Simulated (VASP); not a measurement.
# In3Cu (Pm-3m) in VASP: single point with LDA

Aim: the single point of In3Cu with LDA.

All numbers are computed with VASP 6.6.1; they aren't measurements. Logs are shortened: lines on timing, memory, paths and dates and some standing lists are left out, and cuts for length are marked.

### 1 The cell of the first run

The structure is cubic, space group Pm-3m (No. 221). The conventional cell has a = 4.337 Å, b = 4.337 Å, c = 4.337 Å, α = 90.00°, β = 90.00°, γ = 90.00°. Within 4.0 Å of In (site symmetry 4/mmm) lie 8 In at 3.07 Å and 4 Cu at 3.07 Å. Cu (site symmetry m-3m) has 12 In at 3.07 Å within 4.0 Å.

### 2 Single point, LDA

INCAR

```
SYSTEM = In3Cu
  PREC = Accurate
  ENCUT = 600
  EDIFF = 1E-6
  ISMEAR = -1
  SIGMA = 0.1
  LREAL = .False.
  LASPH = .True.
  NELM = 120
  ALGO = Normal
  ISIF = 2
  LWAVE = .False.
  LCHARG = .False.
  NBANDS = 33
  GGA_COMPAT = .False.
```

KPOINTS

```
regular mesh
0
Gamma
  5 5 5
  0 0 0
```

POSCAR

```
In3Cu
1.0
    4.3373779294      0.0000000000      0.0000000000
    0.0000000000      4.3373779294      0.0000000000
    0.0000000000      0.0000000000      4.3373779294
In Cu
3 1
Direct
    0.0000000000      0.5000000000      0.5000000000
    0.5000000000      0.0000000000      0.5000000000
    0.5000000000      0.5000000000      0.0000000000
    0.0000000000      0.0000000000      0.0000000000
```

Potentials or basis: VASP PAW LDA potentials, release 64 (In_d, Cu).

Run with:

```
> cat potpaw_LDA.64/In_d/POTCAR potpaw_LDA.64/Cu/POTCAR > POTCAR
> mpirun -np 1 vasp_std > vasp.out
```

OUTCAR:

```text
SYSTEM = In3Cu
   PREC = Accurate
   ENCUT = 600
   EDIFF = 1E-6
   ISMEAR = -1
   LREAL = .False.
   LASPH = .True.
   NELM = 120
   ISIF = 2

 ion  position               nearest neighbor table
   1  0.000  0.500  0.500-   2 3.07   3 3.07   4 3.07   3 3.07   4 3.07   2 3.07   4 3.07   4 3.07
                             2 3.07   3 3.07   3 3.07   2 3.07
   2  0.500  0.000  0.500-   1 3.07   3 3.07   4 3.07   3 3.07   4 3.07   1 3.07   3 3.07   3 3.07
                             1 3.07   4 3.07   4 3.07   1 3.07
   3  0.500  0.500  0.000-   1 3.07   2 3.07   4 3.07   1 3.07   2 3.07   2 3.07   4 3.07   2 3.07
                             1 3.07   4 3.07   1 3.07   4 3.07
   4  0.000  0.000  0.000-   1 3.07   2 3.07   3 3.07   1 3.07   2 3.07   1 3.07   3 3.07   1 3.07
                             2 3.07   3 3.07   2 3.07   3 3.07

  LATTYP: Found a simple cubic cell.
 ALAT       =     4.3373779294

  Lattice vectors:

 A1 = (   4.3373779294,   0.0000000000,   0.0000000000)
 A2 = (   0.0000000000,   4.3373779294,   0.0000000000)
 A3 = (   0.0000000000,   0.0000000000,   4.3373779294)

Analysis of symmetry for initial positions (statically):
=====================================================================
 Subroutine PRICEL returns:
 Original cell was already a primitive cell.

 Routine SETGRP: Setting up the symmetry group for a
 simple cubic supercell.

 Subroutine GETGRP returns: Found 48 space group operations
 (whereof 48 operations were pure point group operations)
 out of a pool of 48 trial point group operations.

The static configuration has the point symmetry O_h .

Analysis of symmetry for dynamics (positions and initial velocities):
=====================================================================
 Subroutine PRICEL returns:
 Original cell was already a primitive cell.

 Routine SETGRP: Setting up the symmetry group for a
 simple cubic supercell.

 Subroutine GETGRP returns: Found 48 space group operations
 (whereof 48 operations were pure point group operations)
 out of a pool of 48 trial point group operations.

The dynamic configuration has the point symmetry O_h .

 Subroutine INISYM returns: Found 48 space group operations
 (whereof 48 operations are pure point group operations),
 and found     1 'primitive' translations

----------------------------------------------------------------------------------------
[... 80 lines left out ...]
   ENCUT  =  600.0 eV  44.10 Ry    6.64 a.u.   8.66  8.66  8.66*2*pi/ulx,y,z
   NELM   =    120;   NELMIN=  2; NELMDL= -5     # of ELM steps
   EDIFF  = 0.1E-05   stopping-criterion for ELM
   LREAL  =      F    real-space projection
   EDIFFG = 0.1E-04   stopping-criterion for IOM
   NSW    =      0    number of steps for IOM
   IBRION =     -1    ionic relax: 0-MD 1-quasi-New 2-CG
   NFREE  =      0    steps in history (QN), initial steepest desc. (CG)
   ISIF   =      2    stress and relaxation
   ISYM   =      2    0-nonsym 1-usesym 2-fastsym
   POTIM  = 0.5000    time-step for ionic-motion
   TEBEG  =    0.0;   TEEND  =   0.0 temperature during run
   PSTRESS=    0.0 pullay stress
   NELECT =      50.0000    total number of electrons
   NUPDOWN=      -1.0000    fix difference up-down
   EMIN   =  10.00;   EMAX   =-10.00  energy-range for DOS
   EFERMI =   0.00;   METHOD = LEGACY
   ISMEAR =    -1;   SIGMA  =   0.10  broadening in eV -4-tet -1-fermi 0-gaus
   EFERMI_NEDOS =   21; number of points for ismear=-14 and -15
   IALGO  =     38    algorithm
   IMIX   =      4    mixing-type and parameters
     AMIX     =   0.40;   BMIX     =  1.00
     AMIX_MAG =   1.60;   BMIX_MAG =  1.00
  volume/ion in A,a.u.               =      20.40       137.66
  Fermi-wavevector in a.u.,A,eV,Ry     =   1.390500  2.627663 26.306721  1.933489
  Thomas-Fermi vector in A             =   2.514429
   LORBIT       =      0    0 simple, 1 ext, 2 COOP (PROOUT), +10 PAW based schemes
   GGA     = CA    functional components
   LHFCALC =     F    Hartree Fock is set to
   AEXX    =    0.0000 exact exchange contribution
   IVDW    =     0    specifies the selected vdW correction
   LEPSILON=     F    determine dielectric tensor
   LRPA    =     F    only Hartree local field effects (RPA)
 non-spin polarized calculation
  energy-cutoff  :      600.00
  volume of cell :       81.60
 maximum number of plane-waves:      2777
 NGX is ok and might be reduce to    36

 number of electron      49.9999982 magnetization

 Free energy of the ion-electron system (eV)
  ---------------------------------------------------
  ext. energy  EPLUGINS =         0.00000000
  ---------------------------------------------------
  free energy    TOTEN  =       -13.58566522 eV

  energy without entropy =      -13.53376867  energy(sigma->0) =      -13.55971694

 E-fermi :   8.5422     XC(G=0): -11.4106

 val. band max:        8.4220757838   @ k =   0.2000   0.2000   0.0000
 cond. band min:       8.6756986589   @ k =   0.4000   0.4000   0.4000
 fundamental gap:      0.2536228751
 Fermi energy:         8.5422037495

 k-point     1 :       0.0000    0.0000    0.0000
  band No.  band energies     occupation
      1      -6.6509      2.00000
      2      -6.6096      2.00000
      3      -6.6096      2.00000
      4      -6.6096      2.00000
      5      -6.3233      2.00000
      6      -6.3233      2.00000
[... 349 lines left out ...]
     32      18.5225      0.00000
     33      18.6320      0.00000

------------------------ aborting loop because EDIFF is reached ----------------------------------------

  FORCE on cell =-STRESS in cart. coord.  units (eV):
  Direction    XX          YY          ZZ          XY          YZ          ZX
  --------------------------------------------------------------------------------------
  -------------------------------------------------------------------------------------
  Total        0.1426111      0.1426111      0.1426111      0.0000000      0.0000000      0.0000000
  in kB        2.8001553      2.8001553      2.8001553      0.0000000      0.0000000      0.0000000
  external PRESSURE =       2.8001553 kB  Pullay stress =       0.0000000 kB

 VOLUME and BASIS-vectors are now :
 -----------------------------------------------------------------------------
  energy-cutoff  :      600.00
  volume of cell :       81.60
      direct lattice vectors                 reciprocal lattice vectors
     4.337377929  0.000000000  0.000000000     0.230554039  0.000000000  0.000000000
     0.000000000  4.337377929  0.000000000     0.000000000  0.230554039  0.000000000
     0.000000000  0.000000000  4.337377929     0.000000000  0.000000000  0.230554039

 POSITION                                       TOTAL-FORCE (eV/Angst)
 -----------------------------------------------------------------------------------
      0.00000      2.16869      2.16869         0.000000      0.000000      0.000000
      2.16869      0.00000      2.16869         0.000000      0.000000      0.000000
      2.16869      2.16869      0.00000         0.000000      0.000000      0.000000
      0.00000      0.00000      0.00000         0.000000      0.000000      0.000000
 -----------------------------------------------------------------------------------
    total drift:                                0.000000      0.000000      0.000000

  FREE ENERGIE OF THE ION-ELECTRON SYSTEM (eV)
  ---------------------------------------------------
  free  energy   TOTEN  =       -13.5856652198 eV

  energy  without entropy=      -13.5337686684  energy(sigma->0) =      -13.55971694
```

OSZICAR:

```text
N       E                     dE             d eps       ncg     rms          rms(c)
DAV:   1     0.500028270268E+03    0.50003E+03   -0.25820E+04   668   0.255E+03
DAV:   2     0.432781370500E+02   -0.45675E+03   -0.44499E+03   660   0.520E+02
DAV:   3    -0.122937792923E+02   -0.55572E+02   -0.54339E+02   768   0.206E+02
DAV:   4    -0.145734331627E+02   -0.22797E+01   -0.22688E+01   756   0.486E+01
DAV:   5    -0.146776951287E+02   -0.10426E+00   -0.10424E+00  1088   0.955E+00    0.114E+01
DAV:   6    -0.157784076287E+02   -0.11007E+01   -0.22148E+01   777   0.800E+01    0.919E+00
DAV:   7    -0.136642859919E+02    0.21141E+01   -0.60684E+00   858   0.428E+01    0.355E+00
DAV:   8    -0.138305733348E+02   -0.16629E+00   -0.25252E+00   876   0.261E+01    0.416E+00
DAV:   9    -0.135818737949E+02    0.24870E+00   -0.99126E-01   888   0.174E+01    0.539E-01
DAV:  10    -0.135858103039E+02   -0.39365E-02   -0.65429E-02   908   0.253E+00    0.449E-01
DAV:  11    -0.135861131458E+02   -0.30284E-03   -0.23044E-03  1104   0.269E-01    0.615E-01
DAV:  12    -0.135857078279E+02    0.40532E-03   -0.44738E-04   890   0.372E-01    0.442E-01
DAV:  13    -0.135856727534E+02    0.35075E-04   -0.98583E-05   807   0.170E-01    0.279E-01
DAV:  14    -0.135856811532E+02   -0.83998E-05   -0.10905E-05   767   0.492E-02    0.199E-01
DAV:  15    -0.135856726711E+02    0.84821E-05   -0.61293E-06   773   0.533E-02    0.976E-02
DAV:  16    -0.135856672247E+02    0.54464E-05   -0.68813E-06   715   0.493E-02    0.192E-02
DAV:  17    -0.135856656503E+02    0.15744E-05   -0.26763E-06   583   0.244E-02    0.102E-02
DAV:  18    -0.135856652198E+02    0.43047E-06   -0.10521E-06   536   0.180E-02
   1 F= -.13585665E+02 E0= -.13559717E+02  d E =-.518966E-01
```

Run time: 47 s. Hardware: 1 thread of Intel Xeon 8481C, shared host; peak memory 0.18 GiB.

What came out:

| Item | Value |
| --- | --- |
| Free energy | -13.5857 eV |
| Pressure | 0.3 GPa |
| Band gap on the k mesh | zero (bands 25 and 26 overlap by 3.07 eV) |

Levels at points of the mesh, in eV from the Fermi level:
| k point | band 23 | band 24 | band 25 | band 26 | band 27 | band 28 |
| --- | --- | --- | --- | --- | --- | --- |
| (0.00, 0.00, 0.00) | -2.18 | -2.18 | -0.55 | -0.55 | 0.62 | 5.28 |

Caveat: spin-orbit coupling is left out, which moves the levels of the heavy elements.

The gap in the log of VASP goes by the Fermi energy; the results here count the filled bands.